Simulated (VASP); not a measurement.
Set up this calculation in VASP 6.6.1, as the native input.

- Task: single point
- Functional: r2SCAN
- Potentials or basis: VASP PAW PBE potentials, release 64 (Rb_sv)
- Cutoff: 440 eV
- k mesh: 4 × 4 × 4
- Occupations: gaussian, width 0.1 eV
- Spin: no spin polarisation
- Dipole correction: no
- Further INCAR settings: ALGO = Normal; EDIFF = 1e-06; NBANDS = 10

The system is Rb.

```
CELL_PARAMETERS angstrom
0.00000 5.94837 5.94837
5.94837 0.00000 5.94837
5.94837 5.94837 0.00000
ATOMIC_POSITIONS crystal
Rb 0.50000 0.50000 0.50000
```

One way to write it, as run:

POSCAR

```
Rb
1.0
    0.0000000000      5.9483680000      5.9483680000
    5.9483680000      0.0000000000      5.9483680000
    5.9483680000      5.9483680000      0.0000000000
Rb
1
Direct
    0.5000000000      0.5000000000      0.5000000000
```

INCAR.step1

```
SYSTEM = Rb
ALGO = Normal ; EDIFF = 1E-5
ENCUT = 440 ; GGA = PE
GGA_COMPAT = .False. ; ISMEAR = 0
LASPH = .True. ; LCHARG = .False.
LREAL = .False. ; LWAVE = .True.
NBANDS = 10 ; NELM = 120
PREC = Accurate ; SIGMA = 0.1
```

INCAR.step2

```
SYSTEM = Rb
ALGO = Normal ; EDIFF = 1E-6
ENCUT = 440 ; GGA_COMPAT = .False.
ISIF = 2 ; ISMEAR = 0
ISTART = 1 ; LASPH = .True.
LCHARG = .True. ; LELF = .True.
LMIXTAU = .True. ; LREAL = .False.
LVHAR = .True. ; LWAVE = .False.
METAGGA = R2SCAN ; NBANDS = 10
NELM = 120 ; PREC = Accurate
SIGMA = 0.1
```

KPOINTS

```
k-points
0
Gamma
  4 4 4
  0 0 0
```

Potentials or basis: VASP PAW PBE potentials, release 64 (Rb_sv).

The run is started by

```bash
$ cat potpaw_PBE.64/Rb_sv/POTCAR > POTCAR
$ cp INCAR.step1 INCAR
$ mpirun -np 1 vasp_std > vasp.out
$ cp INCAR.step2 INCAR
$ mpirun -np 1 vasp_std > vasp.out
```

It gave:

```json
{
 "Pressure": "-0.2 GPa",
 "Band gap on the k mesh": "zero (an odd number of electrons rules out a gap without spin polarisation)"
}
```

Caveat: the PAW data sets were made with another functional, which shifts forces and pressure a little.

Run time: 13 min on 1 thread of Intel Xeon 8259CL, with other jobs on the host, peak memory 0.55 GiB.
